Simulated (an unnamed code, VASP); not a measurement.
**Sn in VASP and in the unnamed code**

Contents of INCAR:

```
ALGO = Fast
EDIFF = 1E-6
ENCUT = 520
GGA = PE
ISIF = 2
ISMEAR = 0
LASPH = T
LCHARG = T
LELF = T
LREAL = F
LVHAR = T
LWAVE = F
NBANDS = 21
NELM = 100
PREC = Accurate
SIGMA = 0.15
```

KPOINTS

```
k-points
0
Gamma
  16 16 16
```

Contents of POSCAR:

```
Sn
1.0
   -2.9401404553      2.9401404553      1.6392845386
    2.9401404553     -2.9401404553      1.6392845386
    2.9401404553      2.9401404553     -1.6392845386
Sn
2
Direct
    0.7500000000      0.2500000000      0.5000000000
    0.0000000000      0.0000000000      0.0000000000
```

Input for the unnamed code:

```yaml
crystal:
  lattice:
    - [-2.9401404553, 2.9401404553, 1.6392845386]
    - [2.9401404553, -2.9401404553, 1.6392845386]
    - [2.9401404553, 2.9401404553, -1.6392845386]
  atoms:
    - { symbol: Sn, position: [0.75, 0.25, 0.5] }
    - { symbol: Sn, position: [0.0, 0.0, 0.0] }
basis:
  ecutwfc: 420
kpoints:
  mp_grid: { grid: [16, 16, 16] }
hamiltonian:
  xc: pbe
scf:
  occupations: { method: gaussian, width: 0.15 }
output:
  forces: true
  stress: true
  eigenvalues: true
```

Change from the starting cell: strain +0.000 along x and y, +0.025 along z.

Alike in both runs: task single point; functional PBE; k mesh 16 × 16 × 16; occupations gaussian, width 0.15 eV; no spin polarisation.

```csv
,VASP,unnamed code
version,VASP 6.6.1,unnamed code
potentials or method,"VASP PAW PBE potentials, release 64 (Sn_d)","scalar-relativistic, plane waves, PAW"
plane-wave cutoff (eV),520,420
valence electrons in the cell,28,28
```

VASP gave:

| Quantity | Value |
| --- | --- |
| gap on the k mesh at the Fermi level (eV) | none |
| pressure (GPa) | 0.1 |
| traceless stress, the component that is largest in VASP (GPa) | -1.19 |

Question: What did the unnamed code give for the same quantities?

Answer: gap on the k mesh at the Fermi level (eV): none; pressure (GPa): 0.2; traceless stress, the component that is largest in VASP (GPa): -1.19.

A gap of «none» marks a metal or a gap that the smearing closes. The functional is the same, so the differences come from potentials, cutoffs and numerics.

Time and hardware:

|  | VASP | unnamed code |
| --- | --- | --- |
| wall time | not given | 17 s |
| run on | 1 core | 1 thread |
| processor | Intel Xeon 6975P-C (Granite Rapids) | Arm Neoverse V1 |
| launch command | `mpirun -np 1 vasp_std > vasp.out` | `dft run input.yaml --threads 1 --pin off --max-ram 2560MiB --backend cpu --events-out ev --progress --plain --runs-dir out` |

Each run was timed once on a shared host, so it is rough. A run may also have computed things that aren't shown. The unnamed code was a development build.
